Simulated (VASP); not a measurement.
Here is a VASP 6.6.1 calculation.

File POSCAR:

```
Cr
1.0
    0.0000000000      1.7991902402      1.7991902402
    1.7991902402      0.0000000000      1.7991902402
    1.7991902402      1.7991902402      0.0000000000
Cr
1
Direct
    0.0000000000      0.0000000000      0.0000000000
```

Contents of INCAR.step1:

```
SYSTEM = Cr
ALGO = Normal
EDIFF = 1E-4
ENCUT = 520
GGA = PE
ISMEAR = -1
LASPH = .TRUE.
LCHARG = .FALSE.
LREAL = .FALSE.
LWAVE = .TRUE.
NBANDS = 12
NELM = 100
PREC = Accurate
SIGMA = 0.1
```

The input INCAR.step2:

```
SYSTEM = Cr
ALGO = Normal
EDIFF = 1E-6
ENCUT = 520
ISIF = 2
ISMEAR = -1
ISTART = 1
LASPH = .TRUE.
LCHARG = .FALSE.
LMIXTAU = .TRUE.
LREAL = .FALSE.
LWAVE = .FALSE.
METAGGA = R2SCAN
NBANDS = 12
NELM = 100
PREC = Accurate
SIGMA = 0.1
```

File KPOINTS:

```
k-points
0
G
  25 25 25
  0 0 0
```

Potentials or basis: VASP PAW PBE potentials, release 64 (Cr_pv).

Run with:

```console
$ cat potpaw_PBE.64/Cr_pv/POTCAR > POTCAR
$ cp INCAR.step1 INCAR
$ mpirun -np 1 vasp_std > vasp.out
$ cp INCAR.step2 INCAR
$ mpirun -np 1 vasp_std > vasp.out
```

Problem. Estimate the pressure.

Solution. 0.7 GPa.

Problem. Estimate the band gap on the k mesh.

Solution. Zero (band 6 reaches 13.37 eV, above the bottom of band 7 at 10.08 eV).

Caveat: the PAW data sets were made with another functional, which shifts forces and pressure a little; the run has no spin polarisation. Spin polarisation is off, so any magnetic state and its effect on volume and gap are missing.

The r2SCAN single point behind this took 6.2 min (wall time) on one MPI rank of Intel Xeon 8259CL. The host was shared with other jobs.
